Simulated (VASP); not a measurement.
# Li16H2O in VASP: a series of runs

Runs on Li16H2O. Level: PBE+D3(BJ). Tasks: single point.

Everything below comes from runs of VASP 6.6.1. Logs are shortened: lines on timing, memory, paths and dates and some standing lists are left out, and cuts for length are marked.

## (1) The cell of the first run

The cell holds a slab with vacuum, 19 atoms: a = 6.650 Å, b = 6.650 Å, c = 24.271 Å, α = 90.00°, β = 90.00°, γ = 90.00°.

## (2) Single point, PBE+D3(BJ)

Contents of INCAR:

```
SYSTEM = Li16H2O
ALGO     = Normal         ! electronic algorithm
DIPOL    = 0.5 0.5 0.464
EDIFF    = 1E-7           ! SCF threshold, eV
ENCUT    = 520            ! plane-wave cutoff, eV
GGA      = PE             ! functional
IDIPOL   = 3            
ISIF     = 2              ! what is computed and relaxed
ISMEAR   = 0              ! smearing method
IVDW     = 12             ! dispersion correction
LASPH    = .True.         ! aspherical terms in the spheres
LCHARG   = .False.        ! write CHGCAR
LDIPOL   = .True.       
LREAL    = Auto         
LWAVE    = .False.        ! write WAVECAR
NBANDS   = 43             ! bands
NELM     = 100            ! most SCF steps
PREC     = Accurate       ! precision mode
SIGMA    = 0.1            ! smearing width, eV
```

Contents of KPOINTS:

```
k-points
0
Gamma
  3 3 1
  0 0 0
```

Contents of POSCAR:

```
Li16H2O
1.0
    6.6501031496      0.0000000000      0.0000000000
    0.0000000000      6.6501031496      0.0000000000
    0.0000000000      0.0000000000     24.2710773622
Li O H
16 1 2
Direct
    0.2500000000      0.7500000000      0.3296104199
    0.2500000000      0.2500000000      0.3296104199
    0.7500000000      0.7500000000      0.3296104199
    0.7500000000      0.2500000000      0.3296104199
    0.5000000000      0.5000000000      0.3981086477
    0.5000000000      0.0000000000      0.3981086477
    0.0000000000      0.5000000000      0.3981086477
    0.0000000000      0.0000000000      0.3981086477
    0.7479400682      0.2502652755      0.4687241132
    0.7622383435      0.7498735558      0.4712902374
    0.2488383561      0.2495682151      0.4665656324
    0.2359794018      0.7500915182      0.4703994459
    0.0094282883      0.0122678357      0.5528588326
    0.0098390039      0.4886022801      0.5529806296
    0.4933506510     -0.0025596587      0.5420621740
    0.4923750745      0.5019401537      0.5417979445
    0.9298474097      0.2501633747      0.6000687866
    0.9467926874      0.2498542995      0.6402654135
    0.7800203198      0.2500202032      0.5926429762
```

Potentials or basis: VASP PAW PBE potentials, release 64 (Li_sv, O, H).

Started as:

```
$ cat potpaw_PBE.64/Li_sv/POTCAR potpaw_PBE.64/O/POTCAR potpaw_PBE.64/H/POTCAR > POTCAR
$ mpirun -np 1 vasp_std > vasp.out
```

OUTCAR:

```text
SYSTEM = Li16H2O
   EDIFF = 1E-7
   ENCUT = 520
   GGA = PE
   ISIF = 2
   ISMEAR = 0
   IVDW = 12
   LASPH = .True.
   LREAL = Auto
   NELM = 100
   PREC = Accurate
 IVDW          = 12

 ion  position               nearest neighbor table
   1  0.250  0.750  0.330-
   2  0.250  0.250  0.330-
   3  0.750  0.750  0.330-
   4  0.750  0.250  0.330-
   5  0.500  0.500  0.398-
   6  0.500  0.000  0.398-
   7  0.000  0.500  0.398-
   8  0.000  0.000  0.398-
   9  0.748  0.250  0.469-
  10  0.762  0.750  0.471-
  11  0.249  0.250  0.467-
  12  0.236  0.750  0.470-
  13  0.009  0.012  0.553-  17 2.02
  14  0.010  0.489  0.553-  17 2.03
  15  0.493  0.997  0.542-
  16  0.492  0.502  0.542-
  17  0.930  0.250  0.600-  18 0.98  19 1.01  13 2.02  14 2.03
  18  0.947  0.250  0.640-  17 0.98
  19  0.780  0.250  0.593-  17 1.01

  LATTYP: Found a simple tetragonal cell.
 ALAT       =     6.6501031496
 C/A-ratio  =     3.6497294578

  Lattice vectors:

 A1 = (   6.6501031496,   0.0000000000,   0.0000000000)
 A2 = (   0.0000000000,   6.6501031496,   0.0000000000)
 A3 = (   0.0000000000,   0.0000000000,  24.2710773622)

Analysis of symmetry for initial positions (statically):
=====================================================================
 Subroutine PRICEL returns:
 Original cell was already a primitive cell.

 Routine SETGRP: Setting up the symmetry group for a
 simple tetragonal supercell.

 Subroutine GETGRP returns: Found  1 space group operations
 (whereof  1 operations were pure point group operations)
 out of a pool of 16 trial point group operations.

The static configuration has the point symmetry C_1 .

Analysis of symmetry for dynamics (positions and initial velocities):
=====================================================================
 Subroutine PRICEL returns:
 Original cell was already a primitive cell.

 Routine SETGRP: Setting up the symmetry group for a
 simple tetragonal supercell.

 Subroutine GETGRP returns: Found  1 space group operations
 (whereof  1 operations were pure point group operations)
 out of a pool of 16 trial point group operations.

The dynamic configuration has the point symmetry C_1 .

 Subroutine INISYM returns: Found  1 space group operations
 (whereof  1 operations are pure point group operations),
 and found     1 'primitive' translations

----------------------------------------------------------------------------------------

                                     Primitive cell

  volume of cell :    1073.3610

  direct lattice vectors                    reciprocal lattice vectors
     6.650103150  0.000000000  0.000000000     0.150373607  0.000000000  0.000000000
     0.000000000  6.650103150  0.000000000     0.000000000  0.150373607  0.000000000
     0.000000000  0.000000000 24.271077362     0.000000000  0.000000000  0.041201302

  length of vectors
     6.650103150  6.650103150 24.271077362     0.150373607  0.150373607  0.041201302

  position of ions in fractional coordinates (direct lattice)
     0.250000000  0.750000000  0.329610420
     0.250000000  0.250000000  0.329610420
     0.750000000  0.750000000  0.329610420
     0.750000000  0.250000000  0.329610420
     0.500000000  0.500000000  0.398108648
     0.500000000  0.000000000  0.398108648
[... 11 lines left out ...]
     0.946792687  0.249854300  0.640265414
     0.780020320  0.250020203  0.592642976

  ion indices of the primitive-cell ions
   primitive index   ion index
                 1           1
                 2           2
                 3           3
                 4           4
                 5           5
                 6           6
[... 11 lines left out ...]
                18          18
                19          19

----------------------------------------------------------------------------------------

 KPOINTS: k-points

Automatic generation of k-mesh.
 Grid dimensions read from file:
 generate k-points for:    3    3    1

 Generating k-lattice:

  Cartesian coordinates                     Fractional coordinates (reciprocal lattice)
     0.050124536  0.000000000  0.000000000     0.333333333  0.000000000  0.000000000
     0.000000000  0.050124536  0.000000000     0.000000000  0.333333333  0.000000000
     0.000000000  0.000000000  0.041201302     0.000000000  0.000000000  1.000000000

  Length of vectors
     0.050124536  0.050124536  0.041201302

  Shift w.r.t. Gamma in fractional coordinates (k-lattice)
     0.000000000  0.000000000  0.000000000

 Subroutine IBZKPT returns following result:
 ===========================================

 Found      5 irreducible k-points:

 Following reciprocal coordinates:
            Coordinates               Weight
  0.000000  0.000000  0.000000      1.000000
  0.333333  0.000000  0.000000      2.000000
  0.000000  0.333333  0.000000      2.000000
  0.333333  0.333333  0.000000      2.000000
 -0.333333  0.333333  0.000000      2.000000
   k-points           NKPTS =      5   k-points in BZ     NKDIM =      5   number of bands    NBANDS=     43
   number of dos      NEDOS =    301   number of ions     NIONS =     19
   total plane-waves  NPLWV = 480000
   dimension x,y,z NGX =    50 NGY =   50 NGZ =  192
   dimension x,y,z NGXF=   100 NGYF=  100 NGZF=  384
   ions per type =              16   1   2
   NGX,Y,Z   is equivalent  to a cutoff of  12.50, 12.50, 13.15 a.u.
   NGXF,Y,Z  is equivalent  to a cutoff of  25.00, 25.00, 26.30 a.u.
 SYSTEM =  Li16H2O
   PREC   = accura    normal or accurate (medium, high low for compatibility)
   ISTART =      0    job   : 0-new  1-cont  2-samecut
   ICHARG =      2    charge: 1-file 2-atom 10-const
   ISPIN  =      1    spin polarized calculation?
   LNONCOLLINEAR =      F non collinear calculations
   LSORBIT =      F    spin-orbit coupling
   LASPH  =      T    aspherical Exc in radial PAW
   ENCUT  =  520.0 eV  38.22 Ry    6.18 a.u.  12.36 12.36 45.13*2*pi/ulx,y,z
   NELM   =    100;   NELMIN=  2; NELMDL= -5     # of ELM steps
   EDIFF  = 0.1E-06   stopping-criterion for ELM
   LREAL  =      T    real-space projection
   EDIFFG = 0.1E-05   stopping-criterion for IOM
   NSW    =      0    number of steps for IOM
   IBRION =     -1    ionic relax: 0-MD 1-quasi-New 2-CG
   NFREE  =      0    steps in history (QN), initial steepest desc. (CG)
   ISIF   =      2    stress and relaxation
   ISYM   =      2    0-nonsym 1-usesym 2-fastsym
   POTIM  = 0.5000    time-step for ionic-motion
   TEBEG  =    0.0;   TEEND  =   0.0 temperature during run
   PSTRESS=    0.0 pullay stress
   NELECT =      56.0000    total number of electrons
   NUPDOWN=      -1.0000    fix difference up-down
   EMIN   =  10.00;   EMAX   =-10.00  energy-range for DOS
   EFERMI =   0.00;   METHOD = LEGACY
   ISMEAR =     0;   SIGMA  =   0.10  broadening in eV -4-tet -1-fermi 0-gaus
   EFERMI_NEDOS =   21; number of points for ismear=-14 and -15
   IALGO  =     38    algorithm
   IMIX   =      4    mixing-type and parameters
     AMIX     =   0.40;   BMIX     =  1.00
     AMIX_MAG =   1.60;   BMIX_MAG =  1.00
  volume/ion in A,a.u.               =      56.49       381.23
  Fermi-wavevector in a.u.,A,eV,Ry     =   0.611724  1.155991  5.091386  0.374206
  Thomas-Fermi vector in A             =   1.667753
   LORBIT       =      0    0 simple, 1 ext, 2 COOP (PROOUT), +10 PAW based schemes
   GGA     = PE    functional components
   LHFCALC =     F    Hartree Fock is set to
   AEXX    =    0.0000 exact exchange contribution
   IVDW    =    12    specifies the selected vdW correction
   LEPSILON=     F    determine dielectric tensor
   LRPA    =     F    only Hartree local field effects (RPA)
 non-spin polarized calculation
 Gauss-broadening in eV      SIGMA  =   0.10
  energy-cutoff  :      520.00
  volume of cell :     1073.36
 maximum number of plane-waves:     28995
 NGX is ok and might be reduce to    50

 dipolmoment           0.000000      0.000000      0.000217 electrons x Angstroem

 number of electron      55.9999908 magnetization

 dipolmoment           0.000000      0.000000     -0.151220 electrons x Angstroem

 Free energy of the ion-electron system (eV)
  ---------------------------------------------------
  ext. energy  EPLUGINS =         0.00000000
  ---------------------------------------------------
  free energy    TOTEN  =       -42.83345687 eV

  energy without entropy =      -42.77139142  energy(sigma->0) =      -42.80242414

 E-fermi :  -1.5307     XC(G=0):  -3.0125

 val. band max:       -1.5454876506   @ k =   0.0000   0.0000   0.0000
 cond. band min:      -1.5132840875   @ k =   0.0000   0.0000   0.0000
 fundamental gap:      0.0322035631
 Fermi energy:        -1.5306806874

 k-point     1 :       0.0000    0.0000    0.0000
  band No.  band energies     occupation
      1     -48.8055      2.00000
      2     -48.8008      2.00000
      3     -48.7181      2.00000
      4     -48.7137      2.00000
      5     -48.7049      2.00000
      6     -48.7004      2.00000
[... 32 lines left out ...]
     39       1.0304      0.00000
     40       1.0572      0.00000

 k-point     2 :       0.3333    0.0000    0.0000
  band No.  band energies     occupation
      1     -48.8055      2.00000
      2     -48.8008      2.00000
      3     -48.7178      2.00000
      4     -48.7139      2.00000
      5     -48.7047      2.00000
      6     -48.7007      2.00000
[... 32 lines left out ...]
     39       1.0204      0.00000
     40       1.1282      0.00000

 k-point     3 :       0.0000    0.3333    0.0000
  band No.  band energies     occupation
      1     -48.8052      2.00000
      2     -48.8011      2.00000
      3     -48.7180      2.00000
      4     -48.7136      2.00000
      5     -48.7050      2.00000
      6     -48.7005      2.00000
[... 32 lines left out ...]
     39       1.0226      0.00000
     40       1.1348      0.00000

 k-point     4 :       0.3333    0.3333    0.0000
  band No.  band energies     occupation
      1     -48.8052      2.00000
      2     -48.8011      2.00000
      3     -48.7177      2.00000
      4     -48.7139      2.00000
      5     -48.7048      2.00000
      6     -48.7007      2.00000
[... 32 lines left out ...]
     39       0.9948      0.00000
     40       1.2135      0.00000

 k-point     5 :      -0.3333    0.3333    0.0000
  band No.  band energies     occupation
      1     -48.8052      2.00000
      2     -48.8011      2.00000
      3     -48.7177      2.00000
      4     -48.7139      2.00000
      5     -48.7048      2.00000
      6     -48.7007      2.00000
[... 32 lines left out ...]
     39       0.9953      0.00000
     40       1.2127      0.00000
 [bands above 40 left out]

------------------------ aborting loop because EDIFF is reached ----------------------------------------

 vacuum level on the upper side and lower side of the slab       (xc-potential included)        -0.350         0.254

 Edisp (eV)   -2.06589

 E8    (eV) :    -0.8842

  FORCE on cell =-STRESS in cart. coord.  units (eV):
  Direction    XX          YY          ZZ          XY          YZ          ZX
  --------------------------------------------------------------------------------------
  -------------------------------------------------------------------------------------
  Total      -2.76884    -3.73083     0.95050     0.00032     0.00459     0.07654
  in kB      -4.13297    -5.56891     1.41878     0.00048     0.00686     0.11425
  external pressure =       -2.76 kB  Pullay stress =        0.00 kB

 VOLUME and BASIS-vectors are now :
 -----------------------------------------------------------------------------
  energy-cutoff  :      520.00
  volume of cell :     1073.36
      direct lattice vectors                 reciprocal lattice vectors
     6.650103150  0.000000000  0.000000000     0.150373607  0.000000000  0.000000000
     0.000000000  6.650103150  0.000000000     0.000000000  0.150373607  0.000000000
     0.000000000  0.000000000 24.271077362     0.000000000  0.000000000  0.041201302

 POSITION                                       TOTAL-FORCE (eV/Angst)
 -----------------------------------------------------------------------------------
      1.66253      4.98758      8.00000        -0.007351      0.000329     -0.155523
      1.66253      1.66253      8.00000         0.016692      0.000244     -0.176034
      4.98758      4.98758      8.00000         0.009116      0.000107     -0.159333
      4.98758      1.66253      8.00000        -0.015742      0.000292     -0.163935
      3.32505      3.32505      9.66253         0.006750      0.072739      0.181362
      3.32505      0.00000      9.66253         0.009420     -0.072682      0.181450
[... 11 lines left out ...]
      6.29627      1.66156     15.53993         0.034193      0.000425      0.085129
      5.18722      1.66266     14.38408        -0.099422      0.002473     -0.045480
 -----------------------------------------------------------------------------------
    total drift:                                0.017157     -0.003830     -0.027841

  FREE ENERGIE OF THE ION-ELECTRON SYSTEM (eV)
  ---------------------------------------------------
  free  energy   TOTEN  =       -44.8993510295 eV

  energy  without entropy=      -44.8372855717  energy(sigma->0) =      -44.86831830

 vacuum level on the upper side and lower side of the slab         0.877         1.494
```

Wall time 19 min (1 thread of Intel Xeon 8259CL, shared host); peak memory 0.95 GiB.

What came out:

```yaml
Free_energy: -44.8994 eV
Largest_force: 0.196 eV/Å
Band_gap_on_the_k_mesh: zero (bands 28 and 29 overlap by 0.11 eV)
Dispersion_energy_per_atom: -0.109 eV
```

Forces on the atoms (eV/Å):
```
Li  -0.007  0.000 -0.156
Li   0.017  0.000 -0.176
Li   0.009  0.000 -0.159
Li  -0.016  0.000 -0.164
Li   0.007  0.073  0.181
Li   0.009 -0.073  0.181
Li  -0.019 -0.023  0.140
Li  -0.022  0.023  0.139
Li   0.003 -0.002 -0.002
Li   0.007  0.001  0.005
Li   0.007  0.003  0.000
Li   0.003  0.000  0.002
Li   0.003 -0.005 -0.002
Li  -0.003 -0.002 -0.003
Li  -0.004  0.000  0.003
Li   0.002  0.000  0.007
O    0.068  0.002 -0.035
H    0.034  0.000  0.085
H   -0.099  0.002 -0.045
```

Caveat: the cutoff is under 1.25 times the usual one of these potentials, so pressure, stress and relaxed cells hold a basis-set (Pulay) error.

## (3) Single point, PBE+D3(BJ)

This run uses another cell than the first one.

Contents of INCAR:

```
SYSTEM = Li16H2O
  PREC = Accurate
  ENCUT = 520
  EDIFF = 1E-6
  ISMEAR = 0
  SIGMA = 0.1
  LREAL = Auto
  LASPH = .True.
  NELM = 80
  ALGO = Normal
  ISIF = 2
  LWAVE = .False.
  LCHARG = .False.
  LDIPOL = .True.
  IDIPOL = 3
  DIPOL = 0.5 0.5 0.458
  GGA = PE
  IVDW = 12
  NBANDS = 43
```

Contents of KPOINTS:

```
Automatic mesh
0
Gamma
  3 3 1
  0 0 0
```

Contents of POSCAR:

```
Li16H2O
1.0
    6.6501031496      0.0000000000      0.0000000000
    0.0000000000      6.6501031496      0.0000000000
    0.0000000000      0.0000000000     24.5536773622
Li O H
16 1 2
Direct
    0.2500000000      0.7500000000      0.3258167761
    0.2500000000      0.2500000000      0.3258167761
    0.7500000000      0.7500000000      0.3258167761
    0.7500000000      0.2500000000      0.3258167761
    0.5000000000      0.5000000000      0.3935266252
    0.5000000000      0.0000000000      0.3935266252
    0.0000000000      0.5000000000      0.3935266252
    0.0000000000      0.0000000000      0.3935266252
    0.7485395388      0.2499663390      0.4633496508
    0.7632952387      0.7496797505      0.4660666516
    0.2503407461      0.2499553268      0.4611959402
    0.2377904970      0.7496785930      0.4651541298
    0.0111183455      0.0104261479      0.5465307817
    0.0113338605      0.4875024387      0.5466358775
    0.4944693804     -0.0023044913      0.5358745445
    0.4947107209      0.5017917930      0.5360235786
   -0.0660563149      0.2489515860      0.5934682776
   -0.2161770578      0.2489992235      0.5864369079
   -0.0478723287      0.2493710821      0.6331805020
```

Potentials or basis: VASP PAW PBE potentials, release 64 (Li_sv, O, H).

Started as:

```
$ cat potpaw_PBE.64/Li_sv/POTCAR potpaw_PBE.64/O/POTCAR potpaw_PBE.64/H/POTCAR > POTCAR
$ mpirun -np 1 vasp_std > vasp.out
```

Run time: 18 min. Hardware: 1 thread of Intel Xeon 8259CL, shared host; peak memory 0.95 GiB.

The run converged. Its results:

| Quantity | Value |
| --- | --- |
| Free energy | -44.8998 eV |
| Largest force | 0.191 eV/Å |
| Band gap on the k mesh | zero (bands 28 and 29 overlap by 0.11 eV) |
| Dispersion energy per atom | -0.109 eV |

Forces on the atoms (eV/Å):
```
Li  -0.007  0.000 -0.156
Li   0.017  0.000 -0.176
Li   0.009  0.000 -0.159
Li  -0.016  0.000 -0.164
Li   0.015  0.073  0.175
Li   0.015 -0.075  0.176
Li  -0.014 -0.022  0.136
Li  -0.014  0.020  0.138
Li   0.001 -0.001  0.003
Li   0.004 -0.001  0.002
Li  -0.002  0.000  0.000
Li  -0.006 -0.001 -0.004
Li   0.001  0.009  0.008
Li  -0.001 -0.002  0.003
Li   0.002  0.000  0.008
Li   0.002 -0.001  0.008
O    0.034  0.002 -0.021
H   -0.070  0.000 -0.038
H    0.032 -0.003  0.062
```

Levels at points of the mesh, in eV from the Fermi level:
```tsv
k point	band 26	band 27	band 28	band 29	band 30	band 31	band 32	band 33
(0.00, 0.00, 0.00)	-0.86	-0.82	-0.07	-0.01	0.01	0.06	0.39	0.72
```

Caveat: the cutoff is under 1.25 times the usual one of these potentials, so pressure, stress and relaxed cells hold a basis-set (Pulay) error.

## (4) Single point, PBE+D3(BJ)

This run uses another cell than the first one.

Contents of INCAR:

```
PREC = Accurate
ENCUT = 520
EDIFF = 1E-7
ISMEAR = 0
SIGMA = 0.1
LREAL = Auto
LASPH = T
NELM = 60
ALGO = Normal
ISIF = 2
LWAVE = F
LCHARG = F
LDIPOL = T
IDIPOL = 3
DIPOL = 0.5 0.5 0.458
GGA = PE
IVDW = 12
NBANDS = 43
```

Contents of KPOINTS:

```
regular mesh
0
Gamma
  3 3 1
```

POSCAR is that of step 3.

Started as:

```
$ cat potpaw_PBE.64/Li_sv/POTCAR potpaw_PBE.64/O/POTCAR potpaw_PBE.64/H/POTCAR > POTCAR
$ mpirun -np 1 vasp_std > vasp.out
```

Wall time 18 min (1 thread of Intel Xeon 8259CL, shared host); peak memory 0.96 GiB.

The run converged. Its results:

```
Free energy                : -44.8998 eV
Largest force              : 0.191 eV/Å
Band gap on the k mesh     : zero (bands 28 and 29 overlap by 0.11 eV)
Dispersion energy per atom : -0.109 eV
```

Forces in eV/Å, atoms in the order of the input:
```
Li  -0.007  0.000 -0.156
Li   0.017  0.000 -0.176
Li   0.009  0.000 -0.159
Li  -0.016  0.000 -0.164
Li   0.015  0.073  0.175
Li   0.015 -0.075  0.176
Li  -0.014 -0.022  0.136
Li  -0.014  0.020  0.138
Li   0.001 -0.001  0.003
Li   0.004 -0.001  0.002
Li  -0.002  0.000  0.000
Li  -0.006 -0.001 -0.004
Li   0.001  0.009  0.008
Li  -0.001 -0.002  0.003
Li   0.002  0.000  0.008
Li   0.002 -0.001  0.008
O    0.034  0.002 -0.021
H   -0.070  0.000 -0.038
H    0.032 -0.003  0.062
```

Levels at points of the mesh, in eV from the Fermi level:
```csv
k point,band 26,band 27,band 28,band 29,band 30,band 31,band 32,band 33
"(0.00, 0.00, 0.00)",-0.86,-0.82,-0.07,-0.02,0.01,0.06,0.39,0.72
```

Caveat: the cutoff is under 1.25 times the usual one of these potentials, so pressure, stress and relaxed cells hold a basis-set (Pulay) error.

The gap in the log of VASP goes by the Fermi energy; the results here count the filled bands.